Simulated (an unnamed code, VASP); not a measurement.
One calculation of Mg3Te, two programs

```
Mg Te
1.0
    -2.79220    2.79220    2.79220
     2.79220   -2.79220    2.79220
     2.79220    2.79220   -2.79220
Mg Te
3 1
Cartesian
  2.7922 0.0000 0.0000
  0.0000 2.7922 0.0000
  0.0000 0.0000 2.7922
  0.0000 0.0000 0.0000
```

Change from the starting cell: species swapped into the Sb3Au type (Im-3m, No. 229).

Alike in both runs: task relaxation of cell and atoms; functional PBE; k mesh 4 × 4 × 4; occupations gaussian, width 0.1 eV; no spin polarisation.

```csv
,VASP,unnamed code
version,VASP 6.6.1,unnamed code
potentials or method,"VASP PAW PBE potentials, release 64 (Mg, Te), cutoff 600 eV","scalar-relativistic, plane waves, PAW"
valence electrons in the cell,12,46
```

The unnamed code gave:

| Quantity | Value |
| --- | --- |
| gap on the k mesh at the Fermi level, each at its own relaxed structure (eV) | none |
| relaxed volume (Å³/atom) | 28.84 |
| relaxed cell length with the largest relative difference (Å) | 5.312 |

**Question.** Estimate VASP's values.

**Answer.** gap on the k mesh at the Fermi level, each at its own relaxed structure (eV): none; relaxed volume (Å³/atom): 29.05; relaxed cell length with the largest relative difference (Å): 5.324.

A gap of «none» marks a metal or a gap that the smearing closes. VASP's potentials hold 12 valence electrons a cell and the unnamed code's 46, so a difference there can come from the potentials and not from the codes.

The k mesh is coarse, so the values compare programs but aren't converged. Spin-orbit coupling is off throughout. Noted on VASP's run: the volume moved by over 15 %.

How long it took:

|  | VASP | unnamed code |
| --- | --- | --- |
| wall time | not given | 13 s |
| run on | 1 core | 1 thread |
| processor | Intel Xeon Platinum 8488C (Sapphire Rapids) | AMD EPYC (Zen 3) |
| launch command | `mpirun -np 1 vasp_std > vasp.out` | `dft run input.yaml --threads 1 --pin off --max-ram 2560MiB --backend cpu --events-out ev --progress --plain --runs-dir out` |

Each run was timed once on a host shared with other jobs, which can slow it. The unnamed code's time covers its whole relaxation, of 5 steps. The unnamed code was a development build.
